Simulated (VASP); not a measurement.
The system is Co.

```
Co
1.0
     0.00000    1.76910    1.76910
     1.76910    0.00000    1.76910
     1.76910    1.76910    0.00000
Co
1
Direct
  0.00000 0.00000 0.00000
```

This isn't the form of Co at room conditions, which is hcp.

- Program: VASP 6.6.1
- Task: relaxation of cell and atoms
- Functional: PBE
- Potentials or basis: VASP PAW PBE potentials, release 64 (Co_sv)
- Cutoff: 690 eV
- k mesh: 15 × 15 × 15
- Occupations: fermi-dirac, width 0.1 eV
- Spin: no spin polarisation

At the start: pressure -15.9 GPa; volume 11.07 Å³/atom.

Problem. How do energy, volume and symmetry change on relaxing?

Solution. Over 4 steps the energy falls by 41.0 meV/atom and the volume is 10.30 Å³/atom (-6.9 %); space group Fm-3m (No. 225, to 0.1 Å) before and after.

Step by step:
| step | energy change (eV) | largest force (eV/Å) | pressure (GPa) | volume (Å³) |
| --- | --- | --- | --- | --- |
| 1 | 0.0000 | 0.0000 | -15.95 | 11.07 |
| 2 | 0.0351 | 0.0000 | 29.38 | 9.40 |
| 3 | -0.0409 | 0.0000 | -0.40 | 10.32 |
| 4 | -0.0410 | 0.0000 | -0.01 | 10.30 |

Final structure:
```xyz
1
Lattice="0.0000 1.7271 1.7271 1.7271 0.0000 1.7271 1.7271 1.7271 0.0000" Properties=species:S:1:pos:R:3 pbc="T T T"
Co    0.0000    0.0000    0.0000
```

Caveat: the run has no spin polarisation.

Time and hardware: the PBE cell relaxation behind this took 25 s of wall time on one MPI rank of Intel Xeon 6975P-C (Granite Rapids). Launch command: `mpirun -np 1 vasp_std > vasp.out`. The host was shared, so the time is rough.
